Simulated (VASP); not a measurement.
# NaCl (I4/mmm) in VASP: settings compared

NaCl is run at these levels: PBE, r2SCAN; tasks: single point.

Everything below comes from runs of VASP 6.6.1. Logs are shortened: lines on timing, memory, paths and dates and some standing lists are left out, and cuts for length are marked.

### 1 The cell of the first run

It takes space group I4/mmm (No. 139, tetragonal). Conventional cell: a = 3.924 Å, b = 3.924 Å, c = 5.633 Å, α = 90.00°, β = 90.00°, γ = 90.00°. Na (site symmetry 4/mmm) has 6 Cl at 2.77 to 2.82 Å within 3.7 Å. Within 3.7 Å of Cl (site symmetry 4/mmm) lie 6 Na at 2.77 to 2.82 Å.

### 2 Single point, PBE (epitaxial xy strain -1.0%)

Contents of INCAR:

```
PREC = Accurate
ENCUT = 520
EDIFF = 1E-6
ISMEAR = -1
SIGMA = 0.02
LREAL = False
LASPH = True
NELM = 80
ALGO = Normal
ISIF = 2
LWAVE = False
LCHARG = True
GGA = PE
LELF = True
LVHAR = True
NBANDS = 14
```

Contents of KPOINTS:

```
Automatic mesh
0
Gamma
  8 8 8
```

Contents of POSCAR:

```
NaCl
1.0
    0.0000000000      2.7746718371      2.8167123195
    2.7746718371      0.0000000000      2.8167123195
    2.7746718371      2.7746718371      0.0000000000
Na Cl
1 1
Direct
    0.0000000000      0.0000000000      0.0000000000
    0.5000000000      0.5000000000      0.5000000000
```

Potentials or basis: VASP PAW PBE potentials, release 64 (Na_pv, Cl).

Run with:

```
cat potpaw_PBE.64/Na_pv/POTCAR potpaw_PBE.64/Cl/POTCAR > POTCAR
mpirun -np 1 vasp_std > vasp.out
```

OUTCAR:

```text
PREC = Accurate
   ENCUT = 520
   EDIFF = 1E-6
   ISMEAR = -1
   LREAL = False
   LASPH = True
   NELM = 80
   ISIF = 2
   GGA = PE

 ion  position               nearest neighbor table
   1  0.000  0.000  0.000-
   2  0.500  0.500  0.500-

  LATTYP: Found a body centered tetragonal cell.
 ALAT       =     3.9239785432
 C/A-ratio  =     1.4356410406

  Lattice vectors:

 A1 = (  -2.7746718371,   0.0000000000,   2.8167123195)
 A2 = (   2.7746718371,   0.0000000000,   2.8167123195)
 A3 = (   0.0000000000,   2.7746718371,  -2.8167123195)

Analysis of symmetry for initial positions (statically):
=====================================================================
 Subroutine PRICEL returns:
 Original cell was already a primitive cell.

 Routine SETGRP: Setting up the symmetry group for a
 body centered tetragonal supercell.

 Subroutine GETGRP returns: Found 16 space group operations
 (whereof 16 operations were pure point group operations)
 out of a pool of 16 trial point group operations.

The static configuration has the point symmetry D_4h.

Analysis of symmetry for dynamics (positions and initial velocities):
=====================================================================
 Subroutine PRICEL returns:
 Original cell was already a primitive cell.

 Routine SETGRP: Setting up the symmetry group for a
 body centered tetragonal supercell.

 Subroutine GETGRP returns: Found 16 space group operations
 (whereof 16 operations were pure point group operations)
 out of a pool of 16 trial point group operations.

The dynamic configuration has the point symmetry D_4h.

 Subroutine INISYM returns: Found 16 space group operations
 (whereof 16 operations are pure point group operations),
 and found     1 'primitive' translations

----------------------------------------------------------------------------------------

                                     Primitive cell

  volume of cell :      43.3706

  direct lattice vectors                    reciprocal lattice vectors
     0.000000000  2.774671837  2.816712320    -0.180201490  0.180201490  0.177511916
     2.774671837  0.000000000  2.816712320     0.180201490 -0.180201490  0.177511916
     2.774671837  2.774671837  0.000000000     0.180201490  0.180201490 -0.177511916

  length of vectors
     3.953817408  3.953817408  3.923978543     0.310573074  0.310573074  0.310573074

  position of ions in fractional coordinates (direct lattice)
     0.000000000  0.000000000  0.000000000
     0.500000000  0.500000000  0.500000000

  ion indices of the primitive-cell ions
   primitive index   ion index
                 1           1
                 2           2

----------------------------------------------------------------------------------------

 KPOINTS: Automatic mesh

Automatic generation of k-mesh.
 Grid dimensions read from file:
 generate k-points for:    8    8    8

 Generating k-lattice:

  Cartesian coordinates                     Fractional coordinates (reciprocal lattice)
    -0.022525186  0.022525186  0.022188989     0.125000000  0.000000000  0.000000000
     0.022525186 -0.022525186  0.022188989     0.000000000  0.125000000  0.000000000
     0.022525186  0.022525186 -0.022188989     0.000000000  0.000000000  0.125000000

  Length of vectors
     0.038821634  0.038821634  0.038821634

  Shift w.r.t. Gamma in fractional coordinates (k-lattice)
     0.000000000  0.000000000  0.000000000

 Subroutine IBZKPT returns following result:
 ===========================================

 Found     59 irreducible k-points:

 Following reciprocal coordinates:
            Coordinates               Weight
  0.000000  0.000000  0.000000      1.000000
  0.125000  0.000000  0.000000      8.000000
  0.250000  0.000000  0.000000      8.000000
  0.375000  0.000000  0.000000      8.000000
  0.500000  0.000000  0.000000      4.000000
  0.125000  0.125000  0.000000      2.000000
[... 16 lines left out ...]
  0.250000  0.000000  0.125000     16.000000
  0.375000 -0.000000  0.125000     16.000000
 [... further k-points ...]
   k-points           NKPTS =     59   k-points in BZ     NKDIM =     59   number of bands    NBANDS=     14
   number of dos      NEDOS =    301   number of ions     NIONS =      2
   total plane-waves  NPLWV =  27000
   dimension x,y,z NGX =    30 NGY =   30 NGZ =   30
   dimension x,y,z NGXF=    60 NGYF=   60 NGZF=   60
   ions per type =               1   1
   NGX,Y,Z   is equivalent  to a cutoff of  12.61, 12.61, 12.71 a.u.
   NGXF,Y,Z  is equivalent  to a cutoff of  25.23, 25.23, 25.42 a.u.
 SYSTEM =  unknown system
   PREC   = accura    normal or accurate (medium, high low for compatibility)
   ISTART =      0    job   : 0-new  1-cont  2-samecut
   ICHARG =      2    charge: 1-file 2-atom 10-const
   ISPIN  =      1    spin polarized calculation?
   LNONCOLLINEAR =      F non collinear calculations
   LSORBIT =      F    spin-orbit coupling
   LASPH  =      T    aspherical Exc in radial PAW
   ENCUT  =  520.0 eV  38.22 Ry    6.18 a.u.   7.35  7.35  7.30*2*pi/ulx,y,z
   NELM   =     80;   NELMIN=  2; NELMDL= -5     # of ELM steps
   EDIFF  = 0.1E-05   stopping-criterion for ELM
   LREAL  =      F    real-space projection
   EDIFFG = 0.1E-04   stopping-criterion for IOM
   NSW    =      0    number of steps for IOM
   IBRION =     -1    ionic relax: 0-MD 1-quasi-New 2-CG
   NFREE  =      0    steps in history (QN), initial steepest desc. (CG)
   ISIF   =      2    stress and relaxation
   ISYM   =      2    0-nonsym 1-usesym 2-fastsym
   POTIM  = 0.5000    time-step for ionic-motion
   TEBEG  =    0.0;   TEEND  =   0.0 temperature during run
   PSTRESS=    0.0 pullay stress
   NELECT =      14.0000    total number of electrons
   NUPDOWN=      -1.0000    fix difference up-down
   EMIN   =  10.00;   EMAX   =-10.00  energy-range for DOS
   EFERMI =   0.00;   METHOD = LEGACY
   ISMEAR =    -1;   SIGMA  =   0.02  broadening in eV -4-tet -1-fermi 0-gaus
   EFERMI_NEDOS =   21; number of points for ismear=-14 and -15
   IALGO  =     38    algorithm
   IMIX   =      4    mixing-type and parameters
     AMIX     =   0.40;   BMIX     =  1.00
     AMIX_MAG =   1.60;   BMIX_MAG =  1.00
  volume/ion in A,a.u.               =      21.69       146.34
  Fermi-wavevector in a.u.,A,eV,Ry     =   1.123015  2.122191 17.159163  1.261163
  Thomas-Fermi vector in A             =   2.259679
   LORBIT       =      0    0 simple, 1 ext, 2 COOP (PROOUT), +10 PAW based schemes
   GGA     = PE    functional components
   LHFCALC =     F    Hartree Fock is set to
   AEXX    =    0.0000 exact exchange contribution
   IVDW    =     0    specifies the selected vdW correction
   LEPSILON=     F    determine dielectric tensor
   LRPA    =     F    only Hartree local field effects (RPA)
 non-spin polarized calculation
  energy-cutoff  :      520.00
  volume of cell :       43.37
 maximum number of plane-waves:      1195
 NGX is ok and might be reduce to    30

 number of electron      14.0000010 magnetization

 Free energy of the ion-electron system (eV)
  ---------------------------------------------------
  ext. energy  EPLUGINS =         0.00000000
  ---------------------------------------------------
  free energy    TOTEN  =        -6.76215583 eV

  energy without entropy =       -6.76215583  energy(sigma->0) =       -6.76215583

 E-fermi :  -0.1035     XC(G=0):  -8.3105

 val. band max:       -0.5265211185   @ k =   0.0000   0.0000   0.0000
 cond. band min:       4.7066558140   @ k =   0.0000   0.0000   0.0000
 fundamental gap:      5.2331769325
 Fermi energy:        -0.1034844837

 k-point     1 :       0.0000    0.0000    0.0000
  band No.  band energies     occupation
      1     -21.2899      2.00000
      2     -21.2878      2.00000
      3     -21.2878      2.00000
      4     -13.2703      2.00000
      5      -0.5367      2.00000
      6      -0.5367      2.00000
      7      -0.5265      2.00000
      8       4.7067      0.00000
      9      10.5445      0.00000
     10      10.6602      0.00000
     11      10.6603      0.00000
     12      12.7314      0.00000
     13      12.9191      0.00000
     14      14.4893      0.00000

 k-point     2 :       0.1250    0.0000    0.0000
  band No.  band energies     occupation
      1     -21.2937      2.00000
      2     -21.2894      2.00000
      3     -21.2881      2.00000
      4     -13.2185      2.00000
      5      -0.9212      2.00000
      6      -0.5783      2.00000
      7      -0.5757      2.00000
      8       5.2160      0.00000
      9      10.0834      0.00000
     10      10.7804      0.00000
     11      10.8653      0.00000
     12      12.4971      0.00000
     13      12.6554      0.00000
     14      15.4431      0.00000

 k-point     3 :       0.2500    0.0000    0.0000
  band No.  band energies     occupation
      1     -21.3058      2.00000
      2     -21.2906      2.00000
      3     -21.2888      2.00000
      4     -13.0897      2.00000
      5      -1.6870      2.00000
      6      -0.6828      2.00000
      7      -0.6755      2.00000
      8       6.1934      0.00000
      9       9.5642      0.00000
     10      10.8648      0.00000
     11      11.0028      0.00000
     12      12.7734      0.00000
     13      12.8349      0.00000
     14      15.3553      0.00000
[... 324 lines left out ...]
 k-point    23 :       0.2500    0.0000    0.1250
  band No.  band energies     occupation
      1     -21.3018      2.00000
      2     -21.2920      2.00000
      3     -21.2900      2.00000
      4     -13.1009      2.00000
      5      -1.5081      2.00000
      6      -0.7526      2.00000
      7      -0.7349      2.00000
      8       6.2374      0.00000
      9       9.2275      0.00000
     10      10.8535      0.00000
     11      11.2793      0.00000
     12      11.9406      0.00000
     13      13.3214      0.00000
     14      16.5048      0.00000

 k-point    24 :       0.3750   -0.0000    0.1250
  band No.  band energies     occupation
      1     -21.3131      2.00000
      2     -21.2930      2.00000
      3     -21.2910      2.00000
      4     -12.9715      2.00000
      5      -2.1118      2.00000
      6      -0.8820      2.00000
      7      -0.8473      2.00000
      8       6.9957      0.00000
      9       9.3271      0.00000
     10      10.2439      0.00000
     11      11.0872      0.00000
     12      13.1492      0.00000
     13      14.5231      0.00000
     14      16.0024      0.00000

 [... further k-points ...]

------------------------ aborting loop because EDIFF is reached ----------------------------------------

  FORCE on cell =-STRESS in cart. coord.  units (eV):
  Direction    XX          YY          ZZ          XY          YZ          ZX
  --------------------------------------------------------------------------------------
  -------------------------------------------------------------------------------------
  Total        0.5330503      0.5330503      0.3313387      0.0000000      0.0000000     -0.0000000
  in kB       19.6916923     19.6916923     12.2401591      0.0000000      0.0000000     -0.0000000
  external PRESSURE =      17.2078479 kB  Pullay stress =       0.0000000 kB

 VOLUME and BASIS-vectors are now :
 -----------------------------------------------------------------------------
  energy-cutoff  :      520.00
  volume of cell :       43.37
      direct lattice vectors                 reciprocal lattice vectors
     0.000000000  2.774671837  2.816712320    -0.180201490  0.180201490  0.177511916
     2.774671837  0.000000000  2.816712320     0.180201490 -0.180201490  0.177511916
     2.774671837  2.774671837  0.000000000     0.180201490  0.180201490 -0.177511916

 POSITION                                       TOTAL-FORCE (eV/Angst)
 -----------------------------------------------------------------------------------
      0.00000      0.00000      0.00000        -0.000000     -0.000000      0.000000
      2.77467      2.77467      2.81671         0.000000      0.000000     -0.000000
 -----------------------------------------------------------------------------------
    total drift:                               -0.000000      0.000000      0.000000

  FREE ENERGIE OF THE ION-ELECTRON SYSTEM (eV)
  ---------------------------------------------------
  free  energy   TOTEN  =        -6.7621558305 eV

  energy  without entropy=       -6.7621558305  energy(sigma->0) =       -6.76215583
```

Run time: 18 s. Hardware: 1 thread of AMD EPYC 9R45 (Zen 5), shared host; peak memory 0.15 GiB.

What came out:

- Free energy: -6.7622 eV
- Pressure: 1.7 GPa
- Band gap on the k mesh: 5.23 eV

Levels at points of the mesh, in eV from the valence-band top:
```csv
k point,band 5,band 6,band 7,band 8,band 9,band 10
"(0.00, 0.00, 0.00)",-0.01,-0.01,0.00,5.23,11.07,11.19
"(0.50, 0.00, 0.00)",-2.03,-0.30,-0.28,7.33,10.89,10.97
"(0.50, 0.50, 0.00)",-1.76,-0.61,-0.61,7.63,8.08,11.46
"(0.50, 0.00, 0.50)",-1.75,-0.67,-0.62,7.63,8.02,11.60
```

Caveat: the cell differs from its parent crystal (epitaxial xy strain -1.0%).

### 3 Single point, PBE (epitaxial xy strain +1.0%)

Contents of INCAR:

```
PREC = Accurate
ENCUT = 520
EDIFF = 1E-6
ISMEAR = -1
SIGMA = 0.02
LREAL = F
LASPH = T
NELM = 60
ALGO = Normal
ISIF = 2
LWAVE = F
LCHARG = T
GGA = PE
LELF = T
LVHAR = T
NBANDS = 14
```

Contents of KPOINTS:

```
regular mesh
0
Gamma
  8 8 8
```

Contents of POSCAR:

```
NaCl
1.0
    0.0000000000      2.8307258136      2.7936053439
    2.8307258136      0.0000000000      2.7936053439
    2.8307258136      2.8307258136      0.0000000000
Na Cl
1 1
Direct
    0.0000000000      0.0000000000      0.0000000000
    0.5000000000      0.5000000000      0.5000000000
```

Potentials or basis: VASP PAW PBE potentials, release 64 (Na_pv, Cl).

Run with:

```
cat potpaw_PBE.64/Na_pv/POTCAR potpaw_PBE.64/Cl/POTCAR > POTCAR
mpirun -np 1 vasp_std > vasp.out
```

It took 18 s on 1 thread of AMD EPYC 9R45 (Zen 5), shared host; peak memory 0.15 GiB.

The run converged. Its results:

```
Free energy            : -6.7736 eV
Pressure               : 0.8 GPa
Band gap on the k mesh : 5.11 eV
```

Stress tensor (GPa, compression positive):
```
0.59 0.00 0.00
0.00 0.59 0.00
0.00 0.00 1.17
```

Levels at points of the mesh, in eV from the valence-band top:
| k point | band 4 | band 5 | band 6 | band 7 | band 8 | band 9 | band 10 | band 11 |
| --- | --- | --- | --- | --- | --- | --- | --- | --- |
| (0.00, 0.00, 0.00) | -12.67 | -0.01 | 0.00 | 0.00 | 5.11 | 11.09 | 11.09 | 11.19 |
| (0.50, 0.00, 0.00) | -12.33 | -1.93 | -0.28 | -0.26 | 7.27 | 10.64 | 10.91 | 11.04 |
| (0.50, 0.50, 0.00) | -12.27 | -1.66 | -0.62 | -0.62 | 7.54 | 8.04 | 11.41 | 14.73 |
| (0.50, 0.00, 0.50) | -12.28 | -1.67 | -0.61 | -0.57 | 7.54 | 8.09 | 11.29 | 14.73 |

Caveat: the cell differs from its parent crystal (epitaxial xy strain +1.0%).

[end of part 1 of 2]
